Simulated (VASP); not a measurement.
AlP: single point with r2SCAN

Crystal: AlP.

```
P Al
1.0
     0.00000    2.68866    2.68866
     2.68866    0.00000    2.68866
     2.68866    2.68866    0.00000
P Al
1 1
Direct
  0.75000 0.75000 0.75000
  0.00000 0.00000 0.00000
```

| Item | Value |
| --- | --- |
| Program | VASP 6.6.1 |
| Task | single point |
| Functional | r2SCAN |
| Potentials or basis | VASP PAW PBE potentials, release 64 (P, Al) |
| Cutoff | 550 eV |
| k mesh | 8 × 8 × 8 |
| Occupations | fermi-dirac, width 0.05 eV |
| Spin | no spin polarisation |
| Dipole correction | no |
| Further INCAR settings | ALGO = Normal; EDIFF = 1e-06; NBANDS = 11 |

```json
{
 "Pressure": "5.3 GPa",
 "Band gap on the k mesh": "1.82 eV (least direct gap 4.10 eV)"
}
```

Levels at points of the mesh, in eV from the valence-band top:
```csv
k point,band 2,band 3,band 4,band 5,band 6,band 7
"(0.00, 0.00, 0.00)",0.00,0.00,0.00,4.43,5.04,5.04
"(0.50, 0.00, 0.00)",-5.89,-0.82,-0.82,3.51,5.23,5.23
"(0.50, 0.50, 0.00)",-5.60,-2.28,-2.28,1.82,2.83,12.41
```

Run time: 120 s on 1 thread of Intel Xeon 8259CL (shared host), peak memory 0.17 GiB.

Caveat: the cell stands under pressure; the PAW data sets were made with another functional, which shifts forces and pressure a little. A k mesh can miss the band edges.
